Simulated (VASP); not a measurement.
Runs of VASP 6.6.1 on Cd. The structure is that of space group P6/mmm (No. 191), or close to it. The cells are those of the table. This isn't the form of Cd at room conditions, which is hcp.

```tsv
cell	k mesh	gap on the mesh (eV)	pressure (GPa)
a = 5.050, b = 5.050, c = 3.038 Å, angles 90.0, 90.0, 120.0°, 3 atoms	8 × 8 × 12	none	0.3
a = 4.840, b = 4.840, c = 2.912 Å, angles 90.0, 90.0, 120.0°, 3 atoms	8 × 8 × 12	none	9.4
a = 5.050, b = 5.050, c = 3.038 Å, angles 90.0, 90.0, 120.0°, 3 atoms	7 × 7 × 10	none	0.3
a = 4.982, b = 4.982, c = 2.997 Å, angles 90.0, 90.0, 120.0°, 3 atoms	8 × 8 × 12	none	(a)
a = 4.912, b = 4.912, c = 2.955 Å, angles 90.0, 90.0, 120.0°, 3 atoms	8 × 8 × 12	none	5.5
```

Alike in all rows: task single point; level r2SCAN; potentials or basis VASP PAW PBE potentials, release 64 (Cd); no spin polarisation; cutoff (eV) 520; smearing fermi-dirac 0.1 eV.

**Question.** Estimate the missing entries.

**Answer.** (a) 2.6.

Caveats: the PAW data sets were made with another functional, which shifts forces and pressure a little; the cell stands under pressure (at least some runs).

A k mesh can miss the band edges, and the runs leave out spin-orbit coupling on Cd.

A gap of «none» marks levels without a gap at the run's occupations.

Timing: 5 timed runs behind this (r2SCAN single point; inputs of 3 atoms) took 2.7 to 5.8 min of wall time each (median 4.4 min), on one MPI rank of Intel Xeon Platinum 8488C (Sapphire Rapids). Launch command: `mpirun -np 1 vasp_std > vasp.out`. The hosts were shared, so the times are rough.
